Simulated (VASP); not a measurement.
A run of VASP 6.6.1:

INCAR

```
SYSTEM = FeSi16
ALGO     = Normal         ! electronic algorithm
EDIFF    = 1E-6           ! SCF threshold, eV
ENCUT    = 520            ! plane-wave cutoff, eV
GGA      = RE             ! functional
GGA_COMPAT= .False.      
ISIF     = 2              ! what is computed and relaxed
ISMEAR   = -1             ! smearing method
ISYM     = 0            
LASPH    = .True.         ! aspherical terms in the spheres
LCHARG   = .True.         ! write CHGCAR
LELF     = .True.         ! ELF
LREAL    = .False.        ! projectors in reciprocal space
LVHAR    = .True.       
LWAVE    = .False.        ! write WAVECAR
NBANDS   = 50             ! bands
NELECT   = 70.0         
NELM     = 120            ! most SCF steps
PREC     = Accurate       ! precision mode
SIGMA    = 0.05           ! smearing width, eV
```

File KPOINTS:

```
Automatic mesh
0
Gamma
  1 1 1
  0.25 0.25 0.25
```

The input POSCAR:

```
FeSi16
1.0
    0.0000000000      5.4327900000      5.4327900000
    5.4327900000      0.0000000000      5.4327900000
    5.4327900000      5.4327900000      0.0000000000
Si Fe
16 1
Direct
    0.0045090000      0.9898190000      0.0015960000
    0.5017200000      0.4909820000      0.5010620000
    0.1137690000      0.1375050000      0.1282470000
    0.6201970000      0.6281590000      0.6282950000
    0.9945100000      0.9981060000      0.4975780000
    0.4943760000      0.5148300000      0.9995100000
    0.1255230000      0.1282240000      0.6277940000
    0.6317160000      0.6147050000      0.1286570000
    0.0059410000      0.5018580000      0.9994510000
    0.5006320000      0.9858980000      0.5053250000
    0.1337290000      0.6164200000      0.1134180000
    0.6362890000      0.1290440000      0.6163830000
    0.4966370000      0.0035480000      0.9980350000
    0.9982870000      0.4992780000      0.4980410000
    0.6313180000      0.1121820000      0.1297080000
    0.1254120000      0.6262700000      0.6231300000
    0.3188100000      0.3061660000      0.3212670000
```

Potentials or basis: VASP PAW PBE potentials, release 64 (Si, Fe).

Run with:

```sh
$ cat potpaw_PBE.64/Si/POTCAR potpaw_PBE.64/Fe/POTCAR > POTCAR
$ mpirun -np 1 vasp_std > vasp.out
```

Hardware: 1 thread of Intel Xeon 8481C (shared host).

Question: Estimate the wall time of this run.

Answer: It took 2.7 min on 1 thread of Intel Xeon 8481C, on a shared host, peak memory 0.49 GiB. Counts: scf iterations 18, k points 4.
